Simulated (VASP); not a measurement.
Write the native input for VASP 6.6.1 that does the following.

- Task: single point
- Functional: PBE
- Potentials or basis: VASP PAW PBE potentials, release 64 (W_sv)
- Cutoff: 520 eV
- k mesh: 15 × 15 × 4
- Occupations: fermi-dirac, width 0.1 eV
- Spin: no spin polarisation
- Dipole correction: no
- Further INCAR settings: ALGO = Normal; EDIFF = 1e-06; NBANDS = 36

The structure of W lies in POSCAR:

```
W
1.0
    2.6699495929      0.0000000000      0.0000000000
   -1.3349747965      2.3122441742      0.0000000000
    0.0000000000      0.0000000000      9.4070555972
W
4
Direct
    0.0000000000      0.0000000000      1.0000000000
    0.0000000000      0.0000000000      0.5000000000
    0.3333333333      0.6666666667      0.2500000000
    0.6666666667      0.3333333333      0.7500000000
```

This isn't the form of W at room conditions, which is bcc.

These files were run (other wordings do the same):

INCAR

```
PREC = Accurate
ENCUT = 520
EDIFF = 1E-6
ISMEAR = -1
SIGMA = 0.1
LREAL = F
LASPH = T
NELM = 100
ALGO = Normal
ISIF = 2
LWAVE = F
LCHARG = F
GGA = PE
NBANDS = 36
```

KPOINTS

```
Automatic mesh
0
Gamma
  15 15 4
```

Potentials or basis: VASP PAW PBE potentials, release 64 (W_sv).

Launch:

```sh
$ cat potpaw_PBE.64/W_sv/POTCAR > POTCAR
$ mpirun -np 1 vasp_std > vasp.out
```

It gave:

- Pressure: 47.7 GPa
- Band gap on the k mesh: zero (bands 28 and 29 overlap by 2.56 eV)

Caveat: the stress differs along the axes, from 42 to 51 GPa; spin-orbit coupling is left out, which moves the levels of the heavy elements.

Wall time 79 s on 1 thread of Oxide Virtual Turin-like Processor (shared host), peak memory 0.22 GiB.
